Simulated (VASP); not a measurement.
# Al3Cu2 (P-1) in VASP: single point with PBEsol

Aim: the single point of Al3Cu2 with PBEsol.

Program: VASP 6.6.1. These are calculated values, not measurements. Logs are shortened: lines on timing, memory, paths and dates and some standing lists are left out, and cuts for length are marked.

### Step 1. The cell of the first run

The typed cell holds 5 atoms: a = 4.099 Å, b = 4.099 Å, c = 4.986 Å, α = 91.15°, β = 87.71°, γ = 120.00°.

### Step 2. Single point, PBEsol (shear of c along a, cell held: +4.0 %, then relaxed in part)

INCAR

```
SYSTEM = Al3Cu2
  ALGO = Fast
  EDIFF = 1E-6
  ENCUT = 520
  GGA = PS
  ISIF = 2
  ISMEAR = 0
  LASPH = .TRUE.
  LCHARG = .FALSE.
  LREAL = .FALSE.
  LWAVE = .FALSE.
  NBANDS = 24
  NELM = 80
  PREC = Accurate
  SIGMA = 0.1
```

KPOINTS

```
k-points
0
G
  12 12 8
  0 0 0
```

POSCAR

```
Al3Cu2
1.0
    4.0985856014      0.0000000000      0.0000000000
   -2.0492928007      3.5494792504      0.0000000000
    0.1992840337      0.0000000000      4.9821008425
Al Cu
3 2
Direct
    0.0000000000      0.0000000000      0.0000000000
    0.3329284541      0.6666371442      0.3515963252
    0.6670715459      0.3333628558      0.6484036748
    0.3316919319      0.6667862113      0.8425417884
    0.6683080681      0.3332137887      0.1574582116
```

Potentials or basis: VASP PAW PBE potentials, release 64 (Al, Cu).

On the command line:

```console
> cat potpaw_PBE.64/Al/POTCAR potpaw_PBE.64/Cu/POTCAR > POTCAR
> mpirun -np 1 vasp_std > vasp.out
```

OUTCAR:

```text
SYSTEM = Al3Cu2
   EDIFF = 1E-6
   ENCUT = 520
   GGA = PS
   ISIF = 2
   ISMEAR = 0
   LASPH = .TRUE.
   LREAL = .FALSE.
   NELM = 80
   PREC = Accurate

 ion  position               nearest neighbor table
   1  0.000  0.000  0.000-   4 2.46   5 2.46   4 2.49   5 2.49   5 2.52   4 2.52   2 2.90   3 2.90
                             3 2.94   2 2.94   2 2.99   3 2.99
   2  0.333  0.667  0.352-   4 2.45   5 2.53   4 2.54   5 2.56   5 2.58   3 2.74   3 2.79   3 2.84
                             1 2.90   1 2.94   1 2.99
   3  0.667  0.333  0.648-   5 2.45   4 2.53   5 2.54   4 2.56   4 2.58   2 2.74   2 2.79   2 2.84
                             1 2.90   1 2.94   1 2.99
   4  0.332  0.667  0.843-   2 2.45   1 2.46   1 2.49   1 2.52   3 2.53   2 2.54   3 2.56   3 2.58
                             5 2.78
   5  0.668  0.333  0.157-   3 2.45   1 2.46   1 2.49   1 2.52   2 2.53   3 2.54   2 2.56   2 2.58
                             4 2.78

  LATTYP: Found a base centered monoclinic cell.
 ALAT       =     4.0985856014
 B/A-ratio  =     1.7320508076
 C/A-ratio  =     1.2165379512
 COS(beta)  =    -0.0399680383

  Lattice vectors:

 A1 = (  -2.0492928007,   3.5494792504,   0.0000000000)
 A2 = (  -2.0492928007,  -3.5494792504,   0.0000000000)
 A3 = (   0.1992840337,   0.0000000000,   4.9821008425)

Analysis of symmetry for initial positions (statically):
=====================================================================
 Subroutine PRICEL returns:
 Original cell was already a primitive cell.

 Routine SETGRP: Setting up the symmetry group for a
 base centered monoclinic supercell.

 Subroutine GETGRP returns: Found  2 space group operations
 (whereof  2 operations were pure point group operations)
 out of a pool of  4 trial point group operations.

The static configuration has the point symmetry S_2 .

Analysis of symmetry for dynamics (positions and initial velocities):
=====================================================================
 Subroutine PRICEL returns:
 Original cell was already a primitive cell.

 Routine SETGRP: Setting up the symmetry group for a
 base centered monoclinic supercell.

 Subroutine GETGRP returns: Found  2 space group operations
 (whereof  2 operations were pure point group operations)
 out of a pool of  4 trial point group operations.

The dynamic configuration has the point symmetry S_2 .

 Subroutine INISYM returns: Found  2 space group operations
 (whereof  2 operations are pure point group operations),
 and found     1 'primitive' translations

----------------------------------------------------------------------------------------

                                     Primitive cell

  volume of cell :      72.4788

  direct lattice vectors                    reciprocal lattice vectors
     4.098585601  0.000000000  0.000000000     0.243986608  0.140865734 -0.009759464
    -2.049292801  3.549479250  0.000000000     0.000000000  0.281731468  0.000000000
     0.199284034  0.000000000  4.982100843     0.000000000  0.000000000  0.200718539

  length of vectors
     4.098585601  4.098585601  4.986084930     0.281900456  0.281731468  0.200718539

  position of ions in fractional coordinates (direct lattice)
     0.000000000  0.000000000  0.000000000
     0.332928454  0.666637144  0.351596325
     0.667071546  0.333362856  0.648403675
     0.331691932  0.666786211  0.842541788
     0.668308068  0.333213789  0.157458212

  ion indices of the primitive-cell ions
   primitive index   ion index
                 1           1
                 2           2
                 3           3
                 4           4
                 5           5

----------------------------------------------------------------------------------------

 KPOINTS: k-points

Automatic generation of k-mesh.
 Grid dimensions read from file:
 generate k-points for:   12   12    8

 Generating k-lattice:

  Cartesian coordinates                     Fractional coordinates (reciprocal lattice)
     0.020332217  0.011738811 -0.000813289     0.083333333  0.000000000  0.000000000
     0.000000000  0.023477622  0.000000000     0.000000000  0.083333333  0.000000000
     0.000000000  0.000000000  0.025089817     0.000000000  0.000000000  0.125000000

  Length of vectors
     0.023491705  0.023477622  0.025089817

  Shift w.r.t. Gamma in fractional coordinates (k-lattice)
     0.000000000  0.000000000  0.000000000

 Subroutine IBZKPT returns following result:
 ===========================================

 Found    580 irreducible k-points:

 Following reciprocal coordinates:
            Coordinates               Weight
  0.000000  0.000000  0.000000      1.000000
  0.083333  0.000000  0.000000      2.000000
 -0.083333  0.083333 -0.000000      2.000000
  0.166667  0.000000  0.000000      2.000000
 -0.166667  0.166667 -0.000000      2.000000
  0.250000  0.000000  0.000000      2.000000
[... 16 lines left out ...]
  0.416667  0.083333  0.000000      2.000000
 -0.416667  0.500000  0.000000      2.000000
 [... further k-points ...]
   k-points           NKPTS =    580   k-points in BZ     NKDIM =    580   number of bands    NBANDS=     24
   number of dos      NEDOS =    301   number of ions     NIONS =      5
   total plane-waves  NPLWV =  36000
   dimension x,y,z NGX =    30 NGY =   30 NGZ =   40
   dimension x,y,z NGXF=    60 NGYF=   60 NGZF=   80
   ions per type =               3   2
   NGX,Y,Z   is equivalent  to a cutoff of  12.17, 12.17, 13.34 a.u.
   NGXF,Y,Z  is equivalent  to a cutoff of  24.34, 24.34, 26.67 a.u.
 SYSTEM =  Al3Cu2
   PREC   = accura    normal or accurate (medium, high low for compatibility)
   ISTART =      0    job   : 0-new  1-cont  2-samecut
   ICHARG =      2    charge: 1-file 2-atom 10-const
   ISPIN  =      1    spin polarized calculation?
   LNONCOLLINEAR =      F non collinear calculations
   LSORBIT =      F    spin-orbit coupling
   LASPH  =      T    aspherical Exc in radial PAW
   ENCUT  =  520.0 eV  38.22 Ry    6.18 a.u.   7.62  7.62  9.27*2*pi/ulx,y,z
   NELM   =     80;   NELMIN=  2; NELMDL= -5     # of ELM steps
   EDIFF  = 0.1E-05   stopping-criterion for ELM
   LREAL  =      F    real-space projection
   EDIFFG = 0.1E-04   stopping-criterion for IOM
   NSW    =      0    number of steps for IOM
   IBRION =     -1    ionic relax: 0-MD 1-quasi-New 2-CG
   NFREE  =      0    steps in history (QN), initial steepest desc. (CG)
   ISIF   =      2    stress and relaxation
   ISYM   =      2    0-nonsym 1-usesym 2-fastsym
   POTIM  = 0.5000    time-step for ionic-motion
   TEBEG  =    0.0;   TEEND  =   0.0 temperature during run
   PSTRESS=    0.0 pullay stress
   NELECT =      31.0000    total number of electrons
   NUPDOWN=      -1.0000    fix difference up-down
   EMIN   =  10.00;   EMAX   =-10.00  energy-range for DOS
   EFERMI =   0.00;   METHOD = LEGACY
   ISMEAR =     0;   SIGMA  =   0.10  broadening in eV -4-tet -1-fermi 0-gaus
   EFERMI_NEDOS =   21; number of points for ismear=-14 and -15
   IALGO  =     68    algorithm
   IMIX   =      4    mixing-type and parameters
     AMIX     =   0.40;   BMIX     =  1.00
     AMIX_MAG =   1.60;   BMIX_MAG =  1.00
  volume/ion in A,a.u.               =      14.50        97.82
  Fermi-wavevector in a.u.,A,eV,Ry     =   1.233460  2.330901 20.700218  1.521423
  Thomas-Fermi vector in A             =   2.368189
   LORBIT       =      0    0 simple, 1 ext, 2 COOP (PROOUT), +10 PAW based schemes
   GGA     = PS    functional components
   LHFCALC =     F    Hartree Fock is set to
   AEXX    =    0.0000 exact exchange contribution
   IVDW    =     0    specifies the selected vdW correction
   LEPSILON=     F    determine dielectric tensor
   LRPA    =     F    only Hartree local field effects (RPA)
 non-spin polarized calculation
 RMM-DIIS sequential band-by-band and
 Gauss-broadening in eV      SIGMA  =   0.10
  energy-cutoff  :      520.00
  volume of cell :       72.48
 maximum number of plane-waves:      1975
   NGX = 15   NGY = 15   NGZ = 19

 number of electron      30.9999980 magnetization

 Free energy of the ion-electron system (eV)
  ---------------------------------------------------
  ext. energy  EPLUGINS =         0.00000000
  ---------------------------------------------------
  free energy    TOTEN  =       -21.70191997 eV

  energy without entropy =      -21.69545637  energy(sigma->0) =      -21.69868817

 E-fermi :   8.2839     XC(G=0): -11.0667

 val. band max:        8.2787248628   @ k =   0.0000   0.3333   0.2500
 cond. band min:       8.2883501623   @ k =   0.3333   0.1667   0.1250
 fundamental gap:      0.0096252995
 Fermi energy:         8.2839192237

 k-point     1 :       0.0000    0.0000    0.0000
  band No.  band energies     occupation
      1      -2.9638      2.00000
      2       1.8781      2.00000
      3       2.3965      2.00000
      4       2.9323      2.00000
      5       2.9433      2.00000
      6       3.2898      2.00000
[... 16 lines left out ...]
     23      14.1550      0.00000
     24      14.3628      0.00000

 k-point     2 :       0.0833    0.0000    0.0000
  band No.  band energies     occupation
      1      -2.8813      2.00000
      2       1.9171      2.00000
      3       2.3948      2.00000
      4       2.9574      2.00000
      5       2.9588      2.00000
      6       3.2733      2.00000
[... 16 lines left out ...]
     23      13.7135      0.00000
     24      14.0251      0.00000

 k-point     3 :      -0.0833    0.0833   -0.0000
  band No.  band energies     occupation
      1      -2.8812      2.00000
      2       1.9175      2.00000
      3       2.3895      2.00000
      4       2.9558      2.00000
      5       2.9679      2.00000
      6       3.2792      2.00000
[... 16 lines left out ...]
     23      13.6998      0.00000
     24      14.1864      0.00000

 k-point     4 :       0.1667    0.0000    0.0000
  band No.  band energies     occupation
      1      -2.6350      2.00000
      2       2.0162      2.00000
      3       2.3698      2.00000
      4       2.9931      2.00000
      5       3.0301      2.00000
      6       3.2285      2.00000
[... 16 lines left out ...]
     23      13.5895      0.00000
     24      13.8237      0.00000

 k-point     5 :      -0.1667    0.1667   -0.0000
  band No.  band energies     occupation
      1      -2.6346      2.00000
      2       2.0183      2.00000
      3       2.3510      2.00000
      4       3.0110      2.00000
      5       3.0419      2.00000
      6       3.2326      2.00000
[... 16 lines left out ...]
     23      13.6191      0.00000
     24      13.9615      0.00000

 k-point     6 :       0.2500    0.0000    0.0000
  band No.  band energies     occupation
      1      -2.2287      2.00000
      2       2.1159      2.00000
      3       2.2232      2.00000
      4       2.9619      2.00000
      5       3.1388      2.00000
      6       3.2253      2.00000
[... 16 lines left out ...]
     23      13.6027      0.00000
     24      14.0525      0.00000
[... 379 lines left out ...]
 k-point    21 :       0.3333    0.0833    0.0000
  band No.  band energies     occupation
      1      -1.2814      2.00000
      2       1.3239      2.00000
      3       2.1318      2.00000
      4       2.9863      2.00000
      5       3.2426      2.00000
      6       3.3179      2.00000
[... 16 lines left out ...]
     23      14.5922      0.00000
     24      16.6930      0.00000

 k-point    22 :      -0.3333    0.4167   -0.0000
  band No.  band energies     occupation
      1      -1.2802      2.00000
      2       1.3020      2.00000
      3       2.2280      2.00000
      4       2.9207      2.00000
      5       3.2702      2.00000
      6       3.3315      2.00000
[... 16 lines left out ...]
     23      14.4435      0.00000
     24      16.7539      0.00000

 k-point    23 :       0.4167    0.0833    0.0000
  band No.  band energies     occupation
      1      -0.5583      2.00000
      2       0.4736      2.00000
      3       2.1052      2.00000
      4       3.0733      2.00000
      5       3.2736      2.00000
      6       3.3119      2.00000
[... 16 lines left out ...]
     23      15.5597      0.00000
     24      17.1366      0.00000

 k-point    24 :      -0.4167    0.5000    0.0000
  band No.  band energies     occupation
      1      -0.5600      2.00000
      2       0.4728      2.00000
      3       2.2033      2.00000
      4       2.9801      2.00000
      5       3.2989      2.00000
      6       3.3260      2.00000
[... 16 lines left out ...]
     23      15.6048      0.00000
     24      17.2450      0.00000

 [... further k-points ...]

------------------------ aborting loop because EDIFF is reached ----------------------------------------

  FORCE on cell =-STRESS in cart. coord.  units (eV):
  Direction    XX          YY          ZZ          XY          YZ          ZX
  --------------------------------------------------------------------------------------
  -------------------------------------------------------------------------------------
  Total        0.4125947      0.2901607      0.4464301     -0.3661117      0.0958272     -0.8623474
  in kB        9.1205931      6.4141341      9.8685404     -8.0930639      2.1183042    -19.0625795
  external PRESSURE =       8.4677559 kB  Pullay stress =       0.0000000 kB

 VOLUME and BASIS-vectors are now :
 -----------------------------------------------------------------------------
  energy-cutoff  :      520.00
  volume of cell :       72.48
      direct lattice vectors                 reciprocal lattice vectors
     4.098585601  0.000000000  0.000000000     0.243986608  0.140865734 -0.009759464
    -2.049292801  3.549479250  0.000000000     0.000000000  0.281731468  0.000000000
     0.199284034  0.000000000  4.982100843     0.000000000  0.000000000  0.200718539

 POSITION                                       TOTAL-FORCE (eV/Angst)
 -----------------------------------------------------------------------------------
      0.00000      0.00000      0.00000        -0.000000      0.000000      0.000000
      0.06847      2.36621      1.75169         0.000219     -0.000064      0.005673
      2.18011      1.18326      3.23041        -0.000219      0.000064     -0.005673
      0.16093      2.36674      4.19763         0.001498     -0.000098     -0.002127
      2.08764      1.18274      0.78447        -0.001498      0.000098      0.002127
 -----------------------------------------------------------------------------------
    total drift:                               -0.000000     -0.000000     -0.000000

  FREE ENERGIE OF THE ION-ELECTRON SYSTEM (eV)
  ---------------------------------------------------
  free  energy   TOTEN  =       -21.7019199734 eV

  energy  without entropy=      -21.6954563688  energy(sigma->0) =      -21.69868817
```

It took 9.9 min on 1 thread of AMD EPYC 9R45 (Zen 5), shared host; peak memory 0.82 GiB.

What came out:

```yaml
Free_energy: -21.7019 eV
Pressure: 0.8 GPa
Largest_force: 0.006 eV/Å
Band_gap_on_the_k_mesh: zero (an odd number of electrons rules out a gap without spin polarisation)
```

Forces in eV/Å, atoms in the order of the input:
```
Al   0.000  0.000  0.000
Al   0.000  0.000  0.006
Al   0.000  0.000 -0.006
Cu   0.001  0.000 -0.002
Cu  -0.001  0.000  0.002
```

Stress tensor (GPa, compression positive):
```
 0.91 -0.81 -1.91
-0.81  0.64  0.21
-1.91  0.21  0.99
```

Levels at points of the mesh, in eV from the Fermi level:
```tsv
k point	band 14	band 15	band 16	band 17	band 18	band 19
(0.00, 0.00, 0.00)	-0.19	-0.15	1.33	1.39	2.54	2.89
(0.50, 0.00, 0.00)	-3.01	-2.35	-0.46	-0.29	0.34	3.05
(0.50, 0.50, 0.00)	-2.74	-2.73	-0.97	0.11	0.53	3.03
(0.00, 0.50, 0.00)	-2.89	-2.55	-0.72	-0.05	0.40	2.94
(0.00, 0.00, 0.50)	1.29	1.35	1.35	1.87	2.24	2.51
(0.50, 0.00, 0.50)	-3.44	-1.74	-0.15	0.77	0.97	4.78
(0.50, 0.50, 0.50)	-3.53	-1.74	-0.18	0.74	1.00	5.00
(0.00, 0.50, 0.50)	-3.49	-1.74	-0.20	0.78	1.04	5.15
```

Caveat: the cell differs from its parent crystal (shear of c along a, cell held: +4.0 %, then relaxed in part); the PAW data sets were made with another functional, which shifts forces and pressure a little.
